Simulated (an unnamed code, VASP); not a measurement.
Pt in VASP and in the unnamed code

```
Pt
1.0
     2.80800    0.00000    0.00000
     0.00000    2.80800    0.00000
     0.00000    0.00000   25.92780
Pt
6
Direct
  0.25000 0.25000 0.31074
  0.75000 0.75000 0.38545
  0.25000 0.25000 0.46169
  0.75000 0.75000 0.53831
  0.25000 0.25000 0.61455
  0.75000 0.75000 0.68926
```

Alike in both runs: functional PBE; k mesh 12 × 12 × 1; occupations fermi-dirac, width 0.08 eV; no spin polarisation.

The unnamed code relaxed the structure, and its values are those at the end. VASP's run is a single point on that final structure, the one shown.

```csv
,VASP,unnamed code
version,VASP 6.6.1,unnamed code
potentials or method,"VASP PAW PBE potentials, release 64 (Pt)","PAW with the unnamed code's default frozen-core files, scalar-relativistic"
plane-wave cutoff (eV),520,420
valence electrons in the cell,60,108
```

|  | VASP | unnamed code | unnamed code less VASP |
| --- | --- | --- | --- |
| rms of the force components (eV/Å) | 0.006 | 0.001 | -0.0053 |

VASP's potentials hold 60 valence electrons a cell and the unnamed code's 108, so a difference there can come from the potentials and not from the codes. The unnamed code's warnings: stress scf threshold loose, xc potential rough in thin density.

Neither program's run includes spin-orbit coupling.

How long it took:

|  | VASP | unnamed code |
| --- | --- | --- |
| wall time | not given | 80 s |
| run on | 1 core | 2 threads |
| processor | Intel Xeon 6975P-C (Granite Rapids) | Intel Xeon Platinum 8375C (Ice Lake) |
| launch command | `mpirun -np 1 vasp_std > vasp.out` | `dft run input.yaml --threads 2 --pin off --max-ram 4096MiB --backend cpu --events-out ev --progress --plain --runs-dir out` |

Each run was timed once on a shared host, so it is rough. The unnamed code's time covers its whole relaxation, of 4 steps. The unnamed code was a development build.
